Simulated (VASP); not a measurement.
A run of VASP 6.6.1 is set up as follows.

Contents of INCAR:

```
SYSTEM = BH
GGA = PS ; ISMEAR = 0
SIGMA = 0.03 ; LWAVE = .FALSE.
LCHARG = .FALSE. ; ISIF = 0
PREC = Accurate ; LASPH = .TRUE.
LREAL = .FALSE. ; ALGO = Normal
EDIFF = 1E-6 ; NELM = 120
GGA_COMPAT = .FALSE. ; ENCUT = 580
EFERMI = MIDGAP ; NELMDL = -8
NBANDS = 22
```

The input KPOINTS:

```
k-points
0
Gamma
  1 1 1
```

Contents of POSCAR:

```
BH
1.0
    9.0000000000      0.0000000000      0.0000000000
    0.0000000000      9.0000000000      0.0000000000
    0.0000000000      0.0000000000     11.0000000000
B H
1 1
Direct
    0.5014444400      0.5023333300      0.4470727300
    0.5014444400      0.5023333300      0.5663818200
```

Potentials or basis: VASP PAW PBE potentials, release 64 (B, H).

The run is started by

```sh
$ cat potpaw_PBE.64/B/POTCAR potpaw_PBE.64/H/POTCAR > POTCAR
$ mpirun -np 1 vasp_gam > vasp.out
```

(1) What does it give for the gap between the frontier levels?

(2) What does it give for the largest force?

Results:

(1) 2.02 eV.

(2) 0.775 eV/Å.

Caveat: the cell differs from its parent crystal (last atom moved by 0.08 Å along z); the PAW data sets were made with another functional, which shifts forces and pressure a little.

Cost: the PBEsol single point behind this (2 atoms in its input) took 69 s on one MPI rank of AMD EPYC 7R43 (Zen 3). The host was shared with other jobs, which can slow a run.
